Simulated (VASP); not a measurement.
# B8P9 (a cell with a defect) in VASP: relaxation of the atoms with PBE

Aim: the relaxation of the atoms of B8P9 (a cell with a defect) with PBE.

Everything below comes from runs of VASP 6.6.1. Logs are shortened: lines on timing, memory, paths and dates and some standing lists are left out, and cuts for length are marked.

**1. The cell of the first run**

The cell holds a defect, 17 atoms: a = 6.432 Å, b = 6.432 Å, c = 6.432 Å, α = 60.00°, β = 60.00°, γ = 60.00°.

**2. Relaxation of the atoms, PBE, collinear spin (with an interstitial atom)**

INCAR reads:

```
SYSTEM = B8P9
  PREC = Accurate
  ENCUT = 520
  EDIFF = 1E-6
  ISMEAR = 0
  SIGMA = 0.01
  LREAL = Auto
  LASPH = .TRUE.
  NELM = 150
  ALGO = Normal
  ISIF = 2
  LWAVE = .FALSE.
  LCHARG = .FALSE.
  ISPIN = 2
  MAGMOM = 0.091 0.091 0.091 0 0 0.091 0.091 0.091 0 0 0 0.091 0 0.091 0.091 0.091 0.091
  LORBIT = 11
  GGA = PE
  IBRION = 2
  NSW = 65
  EDIFFG = -0.025
  NELECT = 67.0
```

KPOINTS reads:

```
regular mesh
0
G
  3 3 3
  0 0 0
```

POSCAR reads:

```
B8P9
1.0
    0.0000000000      4.5481927936     -4.5481927936
    4.5481927936      4.5481927936      0.0000000000
    4.5481927936      0.0000000000     -4.5481927936
B P
8 9
Direct
    0.4952924545      0.4952924545      0.0047075455
    0.4952924545      0.0047075455      0.0047075455
    1.0047075455      0.4952924545      0.0047075455
    1.0000000000      0.0000000000      0.0000000000
    0.5000000000      0.5000000000      0.5000000000
    0.4952924545      0.0047075455      0.4952924545
    1.0047075455      0.4952924545      0.4952924545
    1.0047075455      0.0047075455      0.4952924545
    0.3759288025      0.3759288025      0.3759288025
    0.3759288025      0.8722135924      0.3759288025
    0.8722135924      0.3759288025      0.3759288025
    0.8842854152      0.8842854152      0.3471437545
    0.3759288025      0.3759288025      0.8722135924
    0.3471437545      0.8842854152      0.8842854152
    0.8842854152      0.3471437545      0.8842854152
    0.8842854152      0.8842854152      0.8842854152
    0.7500000000      0.7500000000      0.7500000000
```

Potentials or basis: VASP PAW PBE potentials, release 64 (B, P).

Run with:

```console
> cat potpaw_PBE.64/B/POTCAR potpaw_PBE.64/P/POTCAR > POTCAR
> mpirun -np 1 vasp_std > vasp.out
```

OUTCAR:

```text
SYSTEM = B8P9
   PREC = Accurate
   ENCUT = 520
   EDIFF = 1E-6
   ISMEAR = 0
   LREAL = Auto
   LASPH = .TRUE.
   NELM = 150
   ISIF = 2
   ISPIN = 2
   LORBIT = 11
   GGA = PE
   IBRION = 2
   NSW = 65
   EDIFFG = -0.025
   NELECT = 67.0

 ion  position               nearest neighbor table
   1  0.495  0.495  0.005-   9 1.95  13 1.95  14 2.05  15 2.05  17 2.32
   2  0.495  0.005  0.005-  10 1.95  13 1.95  14 2.05  16 2.05  17 2.32
   3  0.005  0.495  0.005-  11 1.95  13 1.95  15 2.05  16 2.05  17 2.32
   4  0.000  0.000  0.000-  16 1.82  14 1.82  15 1.82  12 1.82
   5  0.500  0.500  0.500-  11 1.95  13 1.95  10 1.95   9 1.95
   6  0.495  0.005  0.495-   9 1.95  10 1.95  12 2.05  14 2.05  17 2.32
   7  0.005  0.495  0.495-   9 1.95  11 1.95  12 2.05  15 2.05  17 2.32
   8  0.005  0.005  0.495-  10 1.95  11 1.95  12 2.05  16 2.05  17 2.32
   9  0.376  0.376  0.376-   1 1.95   6 1.95   7 1.95   5 1.95
  10  0.376  0.872  0.376-   2 1.95   8 1.95   6 1.95   5 1.95
  11  0.872  0.376  0.376-   3 1.95   8 1.95   7 1.95   5 1.95
  12  0.884  0.884  0.347-   4 1.82   8 2.05   7 2.05   6 2.05  17 2.12
  13  0.376  0.376  0.872-   2 1.95   3 1.95   1 1.95   5 1.95
  14  0.347  0.884  0.884-   4 1.82   2 2.05   1 2.05   6 2.05  17 2.12
  15  0.884  0.347  0.884-   4 1.82   3 2.05   1 2.05   7 2.05  17 2.12
  16  0.884  0.884  0.884-   4 1.82   3 2.05   2 2.05   8 2.05  17 2.12
  17  0.750  0.750  0.750-  12 2.12  14 2.12  15 2.12  16 2.12   7 2.32   8 2.32   1 2.32   2 2.32
                             3 2.32   6 2.32

  LATTYP: Found a face centered cubic cell.
 ALAT       =     9.0963855872

  Lattice vectors:

 A1 = (   0.0000000000,   4.5481927936,  -4.5481927936)
 A2 = (   4.5481927936,   4.5481927936,   0.0000000000)
 A3 = (   4.5481927936,   0.0000000000,  -4.5481927936)

Analysis of symmetry for initial positions (statically):
=====================================================================
 Subroutine PRICEL returns:
 Original cell was already a primitive cell.

 Routine SETGRP: Setting up the symmetry group for a
 face centered cubic supercell.

 Subroutine GETGRP returns: Found 24 space group operations
 (whereof 24 operations were pure point group operations)
 out of a pool of 48 trial point group operations.

The static configuration has the point symmetry T_d .

Analysis of symmetry for dynamics (positions and initial velocities):
=====================================================================
 Subroutine PRICEL returns:
 Original cell was already a primitive cell.

 Routine SETGRP: Setting up the symmetry group for a
 face centered cubic supercell.

 Subroutine GETGRP returns: Found 24 space group operations
 (whereof 24 operations were pure point group operations)
 out of a pool of 48 trial point group operations.

The dynamic configuration has the point symmetry T_d .

Analysis of structural, dynamic, and magnetic symmetry:
=====================================================================
 Subroutine PRICEL returns:
 Original cell was already a primitive cell.

 Routine SETGRP: Setting up the symmetry group for a
 face centered cubic supercell.

 Subroutine GETGRP returns: Found 24 space group operations
 (whereof 24 operations were pure point group operations)
 out of a pool of 48 trial point group operations.

The overall configuration has the point symmetry T_d .

 Subroutine INISYM returns: Found 24 space group operations
 (whereof 24 operations are pure point group operations),
 and found     1 'primitive' translations

----------------------------------------------------------------------------------------

                                     Primitive cell

  volume of cell :     188.1684

  direct lattice vectors                    reciprocal lattice vectors
     0.000000000  4.548192794 -4.548192794    -0.109933774  0.109933774 -0.109933774
     4.548192794  4.548192794  0.000000000     0.109933774  0.109933774  0.109933774
     4.548192794  0.000000000 -4.548192794     0.109933774 -0.109933774 -0.109933774

  length of vectors
     6.432115933  6.432115933  6.432115933     0.190410883  0.190410883  0.190410883

  position of ions in fractional coordinates (direct lattice)
     0.495292455  0.495292455  0.004707545
     0.495292455  0.004707545  0.004707545
     0.004707545  0.495292455  0.004707545
[... 50 lines left out ...]
  Length of vectors
     0.063470294  0.063470294  0.063470294

  Shift w.r.t. Gamma in fractional coordinates (k-lattice)
     0.000000000  0.000000000  0.000000000

 Subroutine IBZKPT returns following result:
 ===========================================

 Found      4 irreducible k-points:

 Following reciprocal coordinates:
            Coordinates               Weight
  0.000000  0.000000  0.000000      1.000000
  0.333333  0.000000  0.000000      8.000000
  0.333333  0.333333  0.000000      6.000000
 -0.333333  0.333333  0.000000     12.000000
   k-points           NKPTS =      4   k-points in BZ     NKDIM =      4   number of bands    NBANDS=     43
   number of dos      NEDOS =    301   number of ions     NIONS =     17
   total plane-waves  NPLWV = 110592
   dimension x,y,z NGX =    48 NGY =   48 NGZ =   48
   dimension x,y,z NGXF=    96 NGYF=   96 NGZF=   96
   ions per type =               8   9
   NGX,Y,Z   is equivalent  to a cutoff of  12.41, 12.41, 12.41 a.u.
   NGXF,Y,Z  is equivalent  to a cutoff of  24.81, 24.81, 24.81 a.u.
 SYSTEM =  B8P9
   PREC   = accura    normal or accurate (medium, high low for compatibility)
   ISTART =      0    job   : 0-new  1-cont  2-samecut
   ICHARG =      2    charge: 1-file 2-atom 10-const
   ISPIN  =      2    spin polarized calculation?
   LNONCOLLINEAR =      F non collinear calculations
   LSORBIT =      F    spin-orbit coupling
   LASPH  =      T    aspherical Exc in radial PAW
   ENCUT  =  520.0 eV  38.22 Ry    6.18 a.u.  11.96 11.96 11.96*2*pi/ulx,y,z
   NELM   =    150;   NELMIN=  2; NELMDL= -5     # of ELM steps
   EDIFF  = 0.1E-05   stopping-criterion for ELM
   LREAL  =      T    real-space projection
   EDIFFG = -.3E-01   stopping-criterion for IOM
   NSW    =     65    number of steps for IOM
   IBRION =      2    ionic relax: 0-MD 1-quasi-New 2-CG
   NFREE  =      1    steps in history (QN), initial steepest desc. (CG)
   ISIF   =      2    stress and relaxation
   ISYM   =      2    0-nonsym 1-usesym 2-fastsym
   POTIM  = 0.5000    time-step for ionic-motion
   TEBEG  =    0.0;   TEEND  =   0.0 temperature during run
   PSTRESS=    0.0 pullay stress
   NELECT =      67.0000    total number of electrons
   NUPDOWN=      -1.0000    fix difference up-down
   EMIN   =  10.00;   EMAX   =-10.00  energy-range for DOS
   EFERMI =   0.00;   METHOD = LEGACY
   ISMEAR =     0;   SIGMA  =   0.01  broadening in eV -4-tet -1-fermi 0-gaus
   EFERMI_NEDOS =   21; number of points for ismear=-14 and -15
   IALGO  =     38    algorithm
   IMIX   =      4    mixing-type and parameters
     AMIX     =   0.40;   BMIX     =  1.00
     AMIX_MAG =   1.60;   BMIX_MAG =  1.00
  volume/ion in A,a.u.               =      11.07        74.70
  Fermi-wavevector in a.u.,A,eV,Ry     =   1.160337  2.192719 18.318646  1.346383
  Thomas-Fermi vector in A             =   2.296921
   LORBIT       =     11    0 simple, 1 ext, 2 COOP (PROOUT), +10 PAW based schemes
   GGA     = PE    functional components
   LHFCALC =     F    Hartree Fock is set to
   AEXX    =    0.0000 exact exchange contribution
   IVDW    =     0    specifies the selected vdW correction
   LEPSILON=     F    determine dielectric tensor
   LRPA    =     F    only Hartree local field effects (RPA)
 conjugate gradient relaxation of ions
 spin polarized calculation
 Gauss-broadening in eV      SIGMA  =   0.01
  energy-cutoff  :      520.00
  volume of cell :      188.17
 maximum number of plane-waves:      5066
   NGX = 23   NGY = 23   NGZ = 23

--------------------------------------- Ionic step        1  -------------------------------------------

 number of electron      66.9999999 magnetization       0.2592620

 Free energy of the ion-electron system (eV)
  ---------------------------------------------------
  ext. energy  EPLUGINS =         0.00000000
  ---------------------------------------------------
  free energy    TOTEN  =      -117.00933339 eV

  energy without entropy =     -117.00890210  energy(sigma->0) =     -117.00911774

------------------------ aborting loop because EDIFF is reached ----------------------------------------

  FORCE on cell =-STRESS in cart. coord.  units (eV):
  Direction    XX          YY          ZZ          XY          YZ          ZX
  --------------------------------------------------------------------------------------
  -------------------------------------------------------------------------------------
  Total       -6.6023664     -6.6023664     -6.6023664      0.0000000      0.0000000     -0.0000000
  in kB      -56.2164749    -56.2164749    -56.2164749      0.0000000      0.0000000     -0.0000000
  external PRESSURE =     -56.2164749 kB  Pullay stress =       0.0000000 kB
[... 140 lines left out ...]
--------------------------------------- Ionic step        4  -------------------------------------------

 number of electron      67.0000001 magnetization       0.2592593

 Free energy of the ion-electron system (eV)
  ---------------------------------------------------
  ext. energy  EPLUGINS =         0.00000000
  ---------------------------------------------------
  free energy    TOTEN  =      -117.02627769 eV

  energy without entropy =     -117.02584640  energy(sigma->0) =     -117.02606205

 E-fermi :   9.0932     XC(G=0): -11.1104

 val. band max:        9.0483675665   @ k =   0.3333   0.0000   0.0000
 cond. band min:       9.1013417242   @ k =   0.3333   0.0000   0.0000
 fundamental gap:      0.0529741576
 Fermi energy:         9.0932075257

 spin component 1

 k-point     1 :       0.0000    0.0000    0.0000
  band No.  band energies     occupation
      1      -8.7595      1.00000
      2      -5.1586      1.00000
      3      -4.6625      1.00000
      4      -4.6625      1.00000
      5      -4.6625      1.00000
      6      -3.7700      1.00000
[... 173 lines left out ...]
     42      12.1957      0.00000
     43      12.7923      0.00000
 Fermi energy:         9.0932075257

 spin component 2

 k-point     1 :       0.0000    0.0000    0.0000
  band No.  band energies     occupation
      1      -8.7193      1.00000
      2      -5.1289      1.00000
      3      -4.6380      1.00000
      4      -4.6380      1.00000
      5      -4.6380      1.00000
      6      -3.7390      1.00000
[... 217 lines left out ...]
  FREE ENERGIE OF THE ION-ELECTRON SYSTEM (eV)
  ---------------------------------------------------
  free  energy   TOTEN  =      -117.0262776922 eV

  energy  without entropy=     -117.0258464020  energy(sigma->0) =     -117.02606205

 reached required accuracy - stopping structural energy minimisation

 total charge

# of ion       s       p       d       tot
------------------------------------------
    1        0.664   1.188   0.000   1.852
    2        0.664   1.188   0.000   1.852
    3        0.664   1.188   0.000   1.852
    4        0.759   1.443   0.000   2.202
    5        0.667   1.265   0.000   1.932
    6        0.664   1.188   0.000   1.852
[... 9 lines left out ...]
   16        1.009   1.506   0.000   2.515
   17        1.185   1.306   0.000   2.491
--------------------------------------------------
tot         14.577  23.331   0.000  37.908

 magnetization (x)

# of ion       s       p       d       tot
------------------------------------------
    1        0.003   0.002   0.000   0.005
    2        0.003   0.002   0.000   0.005
    3        0.003   0.002   0.000   0.005
    4        0.009   0.014   0.000   0.023
    5        0.001   0.002   0.000   0.003
    6        0.003   0.002   0.000   0.005
[... 9 lines left out ...]
   16        0.000   0.002   0.000   0.002
   17        0.004   0.045   0.000   0.048
--------------------------------------------------
tot          0.038   0.081   0.000   0.119
```

Run time: 6.6 min. Hardware: 1 thread of Oxide Virtual Turin-like, shared host; peak memory 0.37 GiB.

Results:

| Property | Result |
| --- | --- |
| Free energy | -117.0263 eV |
| Energy gained by relaxing | 1.0 meV/atom |
| Ionic steps | 4 |
| Largest force after relaxing | 0.024 eV/Å |
| Net moment | 0.26 μB per cell |
| Site moments | B +0.01, +0.02, +0.00 (each value once); P +0.00, +0.05 (each value once) μB |
| Valence electrons inside the program's atomic spheres | B 1.85, 2.20, 1.93 (each value once); P 2.53, 2.52, 2.49 (each value once) |

Forces in eV/Å, atoms in the order of the input:
```
B    0.000 -0.017  0.000
B    0.017  0.000  0.000
B    0.000  0.000 -0.017
B    0.000  0.000  0.000
B    0.000  0.000  0.000
B    0.000  0.000  0.017
B   -0.017  0.000  0.000
B    0.000  0.017  0.000
P   -0.014 -0.014  0.014
P    0.014  0.014  0.014
P   -0.014  0.014 -0.014
P    0.001 -0.001 -0.001
P    0.014 -0.014 -0.014
P   -0.001  0.001 -0.001
P    0.001  0.001  0.001
P   -0.001 -0.001  0.001
P    0.000  0.000  0.000
```

Step by step:
| step | energy change (eV) | largest force (eV/Å) | pressure (GPa) |
| --- | --- | --- | --- |
| 1 | 0.0000 | 0.4810 | -5.62 |
| 2 | -0.0069 | 0.4281 | -5.28 |
| 3 | -0.0154 | 0.0946 | -5.44 |
| 4 | -0.0169 | 0.0240 | -5.40 |

Final structure:
```xyz
17
Lattice="0.0000 4.5482 -4.5482 4.5482 4.5482 0.0000 4.5482 0.0000 -4.5482" Properties=species:S:1:pos:R:3 pbc="T T T"
B     2.2741    4.4980   -2.2741
B     0.0502    2.2741   -2.2741
B     2.2741    2.2741   -0.0502
B     0.0000    0.0000    0.0000
B     4.5482    4.5482   -4.5482
B     2.2741    2.2741   -4.4980
B     4.4980    2.2741   -2.2741
B     2.2741    0.0502   -2.2741
P     3.4232    3.4232   -3.4232
P     5.6732    5.6732   -3.4232
P     3.4232    5.6732   -5.6732
P     5.6082    8.0364   -5.6082
P     5.6732    3.4232   -5.6732
P     8.0364    5.6082   -5.6082
P     5.6082    5.6082   -8.0364
P     8.0364    8.0364   -8.0364
P     6.8223    6.8223   -6.8223
```

Levels at points of the mesh, in eV from the Fermi level:
Spin up:
| k point | band 32 | band 33 | band 34 | band 35 | band 36 | band 37 |
| --- | --- | --- | --- | --- | --- | --- |
| (0.00, 0.00, 0.00) | -1.34 | -1.34 | -0.27 | -0.27 | -0.27 | 0.08 |
Spin down:
```csv
k point,band 31,band 32,band 33,band 34,band 35,band 36
"(0.00, 0.00, 0.00)",-1.32,-1.32,-1.32,-0.24,-0.24,-0.24
```

Caveat: the k points lie up to 0.40 Å⁻¹ apart; the cell carries a net charge on a neutralising background, which shifts energy and pressure; the cell differs from its parent crystal (with an interstitial atom); the cell is charged against a uniform background, so pressure and absolute levels hang on convention.
